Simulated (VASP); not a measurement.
Input of a VASP 6.6.1 run:

INCAR

```
SYSTEM = MnHg
PREC     = Accurate       ! precision mode
ENCUT    = 520            ! plane-wave cutoff, eV
EDIFF    = 1E-7           ! SCF threshold, eV
ISMEAR   = -1             ! smearing method
SIGMA    = 0.1            ! smearing width, eV
LREAL    = .False.        ! projectors in reciprocal space
LASPH    = .True.         ! aspherical terms in the spheres
NELM     = 100            ! most SCF steps
ALGO     = Normal         ! electronic algorithm
ISIF     = 2              ! what is computed and relaxed
LWAVE    = .False.        ! write WAVECAR
LCHARG   = .False.        ! write CHGCAR
GGA      = PE             ! functional
NBANDS   = 20             ! bands
```

Contents of KPOINTS:

```
regular mesh
0
Gamma
  10 10 10
  0 0 0
```

File POSCAR:

```
MnHg
1.0
    3.4220085827      0.0000000000      0.0000000000
    0.0000000000      3.4220085827      0.0000000000
    0.0000000000      0.0000000000      3.4220085827
Mn Hg
1 1
Direct
    0.5000000000      0.5000000000      0.5000000000
    0.0000000000      0.0000000000      0.0000000000
```

Potentials or basis: VASP PAW PBE potentials, release 64 (Mn_pv, Hg).

Launch:

```sh
$ cat potpaw_PBE.64/Mn_pv/POTCAR potpaw_PBE.64/Hg/POTCAR > POTCAR
$ mpirun -np 1 vasp_std > vasp.out
```

**Question.** What does it give for the band gap on the k mesh?

**Answer.** Zero (an odd number of electrons rules out a gap without spin polarisation).

**Question.** What does it give for the pressure?

**Answer.** -17.7 GPa.

Caveat: the cell stands under tension; spin-orbit coupling is left out, which moves the levels of the heavy elements; the run has no spin polarisation. Spin polarisation is off, so any magnetic state and its effect on volume and gap are missing.

Timing: the PBE single point behind this (2 atoms in its input) took 65 s of wall time on one MPI rank of Intel Xeon 8259CL. The host was shared with other jobs, which can slow a run.
